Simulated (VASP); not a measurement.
# Re: single point with LDA

Crystal: Re.

```xyz
4
Lattice="3.8620 0.0000 0.0000 0.0000 3.8620 0.0000 0.0000 0.0000 3.8620" Properties=species:S:1:pos:R:3 pbc="T T T"
Re    0.0000    0.0000    0.0000
Re    0.0000    1.9310    1.9310
Re    1.9310    0.0000    1.9310
Re    1.9310    1.9310    0.0000
```

This isn't the form of Re at room conditions, which is hcp.

```yaml
Program: VASP 6.6.1
Task: single point
Functional: LDA
Potentials_or_basis: VASP PAW LDA potentials, release 64 (Re)
Cutoff: 600 eV
k_mesh: 5 × 5 × 5
Occupations: gaussian, width 0.05 eV
Spin: no spin polarisation
```

The pressure is 1.7 GPa. The band gap on the k mesh is zero (bands 14 and 15 overlap by 3.95 eV).

Levels at points of the mesh, in eV from the Fermi level:
| k point | band 11 | band 12 | band 13 | band 14 | band 15 | band 16 |
| --- | --- | --- | --- | --- | --- | --- |
| (0.00, 0.00, 0.00) | 1.25 | 1.25 | 3.01 | 3.01 | 3.01 | 3.85 |

Run time: 7.6 s on 1 thread of Intel(R) Xeon(R) Processor (Emerald Rapids), on a shared host, peak memory 0.15 GiB.

Caveat: spin-orbit coupling is left out, which moves the levels of the heavy elements.
